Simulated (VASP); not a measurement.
# Cs8Sn8Br25 (a cell with a defect) in VASP: single point with PBEsol

Aim: the single point of Cs8Sn8Br25 (a cell with a defect) with PBEsol.

All numbers are computed with VASP 6.6.1; they aren't measurements. Logs are shortened: lines on timing, memory, paths and dates and some standing lists are left out, and cuts for length are marked.

### Step 1. The cell of the first run

The cell holds a defect, 41 atoms: a = 11.500 Å, b = 11.500 Å, c = 11.500 Å, α = 90.00°, β = 90.00°, γ = 90.00°.

### Step 2. Single point, PBEsol

Contents of INCAR:

```
ALGO = Normal ; EDIFF = 1E-6
ENCUT = 400 ; GGA = PS
GGA_COMPAT = F ; ISIF = 2
ISMEAR = -1 ; ISYM = -1
LASPH = T ; LCHARG = F
LREAL = Auto ; LWAVE = F
NBANDS = 206 ; NELECT = 358.0
NELM = 120 ; PREC = Accurate
SIGMA = 0.05
```

Contents of KPOINTS:

```
explicit points
1
Reciprocal
  0.25000000   0.25000000   0.25000000 1
```

Contents of POSCAR:

```
Cs8Sn8Br25
1.0
   11.5000000000      0.0000000000      0.0000000000
    0.0000000000     11.5000000000      0.0000000000
    0.0000000000      0.0000000000     11.5000000000
Cs Sn Br
8 8 25
Direct
    0.0250520000      0.0105520000      0.9999670000
    0.9612720000      0.9960100000      0.4957620000
    0.0049460000      0.4804300000      0.9991060000
    0.9774970000      0.5167110000      0.4939520000
    0.4974250000      0.0137800000      0.0011870000
    0.5159880000      0.9832780000      0.5040830000
    0.4797700000      0.4895940000      0.0121270000
    0.5422610000      0.5055690000      0.5002990000
    0.2491360000      0.2457520000      0.2596850000
    0.2507480000      0.2623920000      0.6883900000
    0.2478640000      0.7484570000      0.2556630000
    0.2519310000      0.7492290000      0.7564460000
    0.7481200000      0.2497550000      0.2454850000
    0.7512130000      0.2507720000      0.7442540000
    0.7478520000      0.7506000000      0.2476810000
    0.7527540000      0.7503830000      0.7555750000
    0.2496640000      0.2478770000      0.0181640000
    0.2396910000      0.1103390000      0.5050220000
    0.2502520000      0.7491370000      0.0087050000
    0.2485940000      0.7516210000      0.5133330000
    0.7467780000      0.2489060000      0.9951700000
    0.7535210000      0.2527910000      0.4960510000
    0.7438200000      0.7524980000      0.0008110000
    0.7514340000      0.7505300000      0.5022600000
    0.9971700000      0.2348870000      0.2504370000
    0.0011150000      0.2481710000      0.7339240000
    0.9985770000      0.7664750000      0.2553120000
    0.0032970000      0.7550410000      0.7578960000
    0.4997300000      0.2610440000      0.2577010000
    0.5005620000      0.2516210000      0.7303190000
    0.4975380000      0.7358380000      0.2561050000
    0.4986520000      0.7431440000      0.7532690000
    0.2636350000      0.9968540000      0.2171290000
    0.2664490000      0.9837650000      0.7875370000
    0.2263220000      0.5087790000      0.2252440000
    0.2488260000      0.5079100000      0.7967110000
    0.7321920000      0.0000900000      0.2511070000
    0.7420810000      0.9991160000      0.7466210000
    0.7625250000      0.5012190000      0.2465190000
    0.7595160000      0.5007860000      0.7502940000
    0.2589610000      0.4052380000      0.5036520000
```

Potentials or basis: VASP PAW PBE potentials, release 64 (Cs_sv, Sn_d, Br).

On the command line:

```console
> cat potpaw_PBE.64/Cs_sv/POTCAR potpaw_PBE.64/Sn_d/POTCAR potpaw_PBE.64/Br/POTCAR > POTCAR
> mpirun -np 1 vasp_std > vasp.out
```

OUTCAR:

```text
EDIFF = 1E-6
   ENCUT = 400
   GGA = PS
   ISIF = 2
   ISMEAR = -1
   ISYM = -1
   LASPH = T
   LREAL = Auto
   NELECT = 358.0
   NELM = 120
   PREC = Accurate

 ion  position               nearest neighbor table
   1  0.025  0.011  1.000-
   2  0.961  0.996  0.496-
   3  0.005  0.480  0.999-
   4  0.977  0.517  0.494-
   5  0.497  0.014  0.001-
   6  0.516  0.983  0.504-
   7  0.480  0.490  0.012-
   8  0.542  0.506  0.500-
   9  0.249  0.246  0.260-  17 2.78  29 2.89  25 2.90  33 2.91  35 3.06  18 3.22
  10  0.251  0.262  0.688-  41 2.69  18 2.74  30 2.92  26 2.92  36 3.09
  11  0.248  0.748  0.256-  35 2.79  19 2.84  27 2.87  31 2.87  33 2.90  20 2.96
  12  0.252  0.749  0.756-  34 2.73  20 2.80  36 2.81  32 2.84  28 2.86  19 2.90
  13  0.748  0.250  0.245-  29 2.86  25 2.87  37 2.88  21 2.88  22 2.88  39 2.90
  14  0.751  0.251  0.744-  22 2.85  26 2.88  40 2.88  21 2.89  30 2.89  38 2.90
  15  0.748  0.751  0.248-  23 2.84  39 2.87  37 2.88  31 2.89  27 2.89  24 2.93
  16  0.753  0.750  0.756-  23 2.82  38 2.86  40 2.87  28 2.88  24 2.91  32 2.92
  17  0.250  0.248  0.018-   9 2.78
  18  0.240  0.110  0.505-  10 2.74   9 3.22
  19  0.250  0.749  0.009-  11 2.84  12 2.90
  20  0.249  0.752  0.513-  12 2.80  11 2.96
  21  0.747  0.249  0.995-  13 2.88  14 2.89
  22  0.754  0.253  0.496-  14 2.85  13 2.88
  23  0.744  0.752  0.001-  16 2.82  15 2.84
[... 8 lines left out ...]
  32  0.499  0.743  0.753-  12 2.84  16 2.92
  33  0.264  0.997  0.217-  11 2.90   9 2.91
  34  0.266  0.984  0.788-  12 2.73
  35  0.226  0.509  0.225-  11 2.79   9 3.06
  36  0.249  0.508  0.797-  12 2.81  10 3.09
  37  0.732  0.000  0.251-  15 2.88  13 2.88
  38  0.742  0.999  0.747-  16 2.86  14 2.90
  39  0.763  0.501  0.247-  15 2.87  13 2.90
  40  0.760  0.501  0.750-  16 2.87  14 2.88
  41  0.259  0.405  0.504-  10 2.69

IMPORTANT INFORMATION: All symmetrisations will be switched off!
NOSYMM: (Re-)initialisation of all symmetry stuff for point group C_1.

----------------------------------------------------------------------------------------

                                     Primitive cell

  volume of cell :    1520.8750

  direct lattice vectors                    reciprocal lattice vectors
    11.500000000  0.000000000  0.000000000     0.086956522  0.000000000  0.000000000
     0.000000000 11.500000000  0.000000000     0.000000000  0.086956522  0.000000000
     0.000000000  0.000000000 11.500000000     0.000000000  0.000000000  0.086956522

  length of vectors
    11.500000000 11.500000000 11.500000000     0.086956522  0.086956522  0.086956522

  position of ions in fractional coordinates (direct lattice)
     0.025052000  0.010552000  0.999967000
     0.961272000  0.996010000  0.495762000
     0.004946000  0.480430000  0.999106000
     0.977497000  0.516711000  0.493952000
     0.497425000  0.013780000  0.001187000
     0.515988000  0.983278000  0.504083000
[... 33 lines left out ...]
     0.759516000  0.500786000  0.750294000
     0.258961000  0.405238000  0.503652000

  ion indices of the primitive-cell ions
   primitive index   ion index
                 1           1
                 2           2
                 3           3
                 4           4
                 5           5
                 6           6
[... 33 lines left out ...]
                40          40
                41          41

----------------------------------------------------------------------------------------

 KPOINTS: explicit points

Read explicit list of k-points.

 Found      1 k-points:

 Following reciprocal coordinates:
            Coordinates               Weight
  0.250000  0.250000  0.250000      1.000000
   k-points           NKPTS =      1   k-points in BZ     NKDIM =      1   number of bands    NBANDS=    206
   number of dos      NEDOS =    301   number of ions     NIONS =     41
   total plane-waves  NPLWV = 512000
   dimension x,y,z NGX =    80 NGY =   80 NGZ =   80
   dimension x,y,z NGXF=   160 NGYF=  160 NGZF=  160
   ions per type =               8   8  25
   NGX,Y,Z   is equivalent  to a cutoff of  11.56, 11.56, 11.56 a.u.
   NGXF,Y,Z  is equivalent  to a cutoff of  23.13, 23.13, 23.13 a.u.
 SYSTEM =  unknown system
   PREC   = accura    normal or accurate (medium, high low for compatibility)
   ISTART =      0    job   : 0-new  1-cont  2-samecut
   ICHARG =      2    charge: 1-file 2-atom 10-const
   ISPIN  =      1    spin polarized calculation?
   LNONCOLLINEAR =      F non collinear calculations
   LSORBIT =      F    spin-orbit coupling
   LASPH  =      T    aspherical Exc in radial PAW
   ENCUT  =  400.0 eV  29.40 Ry    5.42 a.u.  18.75 18.75 18.75*2*pi/ulx,y,z
   NELM   =    120;   NELMIN=  2; NELMDL= -5     # of ELM steps
   EDIFF  = 0.1E-05   stopping-criterion for ELM
   LREAL  =      T    real-space projection
   EDIFFG = 0.1E-04   stopping-criterion for IOM
   NSW    =      0    number of steps for IOM
   IBRION =     -1    ionic relax: 0-MD 1-quasi-New 2-CG
   NFREE  =      0    steps in history (QN), initial steepest desc. (CG)
   ISIF   =      2    stress and relaxation
   ISYM   =     -1    0-nonsym 1-usesym 2-fastsym
   POTIM  = 0.5000    time-step for ionic-motion
   TEBEG  =    0.0;   TEEND  =   0.0 temperature during run
   PSTRESS=    0.0 pullay stress
   NELECT =     358.0000    total number of electrons
   NUPDOWN=      -1.0000    fix difference up-down
   EMIN   =  10.00;   EMAX   =-10.00  energy-range for DOS
   EFERMI =   0.00;   METHOD = LEGACY
   ISMEAR =    -1;   SIGMA  =   0.05  broadening in eV -4-tet -1-fermi 0-gaus
   EFERMI_NEDOS =   21; number of points for ismear=-14 and -15
   IALGO  =     38    algorithm
   IMIX   =      4    mixing-type and parameters
     AMIX     =   0.40;   BMIX     =  1.00
     AMIX_MAG =   1.60;   BMIX_MAG =  1.00
  volume/ion in A,a.u.               =      37.09       250.33
  Fermi-wavevector in a.u.,A,eV,Ry     =   1.010814  1.910162 13.901689  1.021745
  Thomas-Fermi vector in A             =   2.143826
   LORBIT       =      0    0 simple, 1 ext, 2 COOP (PROOUT), +10 PAW based schemes
   GGA     = PS    functional components
   LHFCALC =     F    Hartree Fock is set to
   AEXX    =    0.0000 exact exchange contribution
   IVDW    =     0    specifies the selected vdW correction
   LEPSILON=     F    determine dielectric tensor
   LRPA    =     F    only Hartree local field effects (RPA)
 non-spin polarized calculation
  energy-cutoff  :      400.00
  volume of cell :     1520.88
 maximum number of plane-waves:     27658
 NGX is ok and might be reduce to    80

 number of electron     358.0000042 magnetization

 Free energy of the ion-electron system (eV)
  ---------------------------------------------------
  ext. energy  EPLUGINS =         0.00000000
  ---------------------------------------------------
  free energy    TOTEN  =      -138.01387126 eV

  energy without entropy =     -137.97732260  energy(sigma->0) =     -137.99559693

 E-fermi :   1.1392     XC(G=0):  -8.1193

 val. band max:        0.9810627763   @ k =   0.2500   0.2500   0.2500
 cond. band min:       1.2941855150   @ k =   0.2500   0.2500   0.2500
 fundamental gap:      0.3131227387
 Fermi energy:         1.1391929009

 k-point     1 :       0.2500    0.2500    0.2500
  band No.  band energies     occupation
      1     -20.1702      2.00000
      2     -20.1403      2.00000
      3     -20.1305      2.00000
      4     -20.1081      2.00000
      5     -20.1003      2.00000
      6     -20.0270      2.00000
[... 183 lines left out ...]
    190       4.2835      0.00000
    191       4.4030      0.00000
 [bands above 191 left out]

------------------------ aborting loop because EDIFF is reached ----------------------------------------

  FORCE on cell =-STRESS in cart. coord.  units (eV):
  Direction    XX          YY          ZZ          XY          YZ          ZX
  --------------------------------------------------------------------------------------
  -------------------------------------------------------------------------------------
  Total      -10.3334360    -10.2741267    -10.5061243     -0.6459505     -0.3025592     -0.1158961
  in kB      -10.8858367    -10.8233569    -11.0677566     -0.6804815     -0.3187333     -0.1220916
  external PRESSURE =     -10.9256500 kB  Pullay stress =       0.0000000 kB

 VOLUME and BASIS-vectors are now :
 -----------------------------------------------------------------------------
  energy-cutoff  :      400.00
  volume of cell :     1520.88
      direct lattice vectors                 reciprocal lattice vectors
    11.500000000  0.000000000  0.000000000     0.086956522  0.000000000  0.000000000
     0.000000000 11.500000000  0.000000000     0.000000000  0.086956522  0.000000000
     0.000000000  0.000000000 11.500000000     0.000000000  0.000000000  0.086956522

 POSITION                                       TOTAL-FORCE (eV/Angst)
 -----------------------------------------------------------------------------------
      0.28810      0.12135     11.49962        -0.001331     -0.006409     -0.000813
     11.05463     11.45411      5.70126        -0.000340     -0.001814      0.002188
      0.05688      5.52494     11.48972        -0.007338      0.002126     -0.004307
     11.24122      5.94218      5.68045         0.001874     -0.002975     -0.001973
      5.72039      0.15847      0.01365         0.004671     -0.005060     -0.005620
      5.93386     11.30770      5.79695        -0.003628     -0.003025      0.002908
[... 33 lines left out ...]
      8.73443      5.75904      8.62838         0.003154     -0.009488     -0.003672
      2.97805      4.66024      5.79200        -0.007828      0.008824      0.000808
 -----------------------------------------------------------------------------------
    total drift:                               -0.005145      0.014339      0.008031

  FREE ENERGIE OF THE ION-ELECTRON SYSTEM (eV)
  ---------------------------------------------------
  free  energy   TOTEN  =      -138.0138712564 eV

  energy  without entropy=     -137.9773225993  energy(sigma->0) =     -137.99559693
```

It took 13 min on 1 thread of Intel Xeon 8259CL, shared host; peak memory 1 GiB.

What came out:

```
Free energy   : -138.0139 eV
Largest force : 0.026 eV/Å
```

Forces on the atoms (eV/Å):
```
Cs  -0.001 -0.006 -0.001
Cs   0.000 -0.002  0.002
Cs  -0.007  0.002 -0.004
Cs   0.002 -0.003 -0.002
Cs   0.005 -0.005 -0.006
Cs  -0.004 -0.003  0.003
Cs   0.008  0.007  0.005
Cs  -0.002 -0.001  0.002
Sn  -0.007  0.004  0.009
Sn   0.011 -0.013 -0.001
Sn  -0.003  0.008  0.011
Sn   0.005  0.013 -0.008
Sn   0.006 -0.004 -0.014
Sn  -0.007 -0.006  0.007
Sn   0.005  0.003 -0.014
Sn  -0.010  0.002  0.011
Br   0.005  0.006 -0.007
Br  -0.004 -0.007 -0.002
Br  -0.003 -0.004  0.010
Br   0.002 -0.007 -0.006
Br   0.000  0.003  0.006
Br   0.002  0.001 -0.004
Br  -0.002  0.002  0.007
Br  -0.004 -0.001 -0.008
Br   0.003  0.001 -0.002
Br  -0.002  0.003  0.004
Br  -0.004  0.004  0.001
Br   0.014 -0.002  0.002
Br  -0.002 -0.002  0.001
Br  -0.002  0.004 -0.006
Br   0.003 -0.001  0.002
Br   0.007 -0.010 -0.004
Br   0.005  0.023 -0.003
Br  -0.015  0.008 -0.006
Br   0.003 -0.024 -0.008
Br   0.000 -0.002  0.009
Br  -0.001  0.005  0.008
Br   0.003  0.011  0.001
Br  -0.002 -0.009  0.005
Br   0.003 -0.009 -0.004
Br  -0.008  0.009  0.001
```

Caveat: the cell carries a net charge on a neutralising background, which shifts energy and pressure; the cell is charged against a uniform background, so pressure and absolute levels hang on convention; the PAW data sets were made with another functional, which shifts forces and pressure a little; spin-orbit coupling is left out, which moves the levels of the heavy elements.
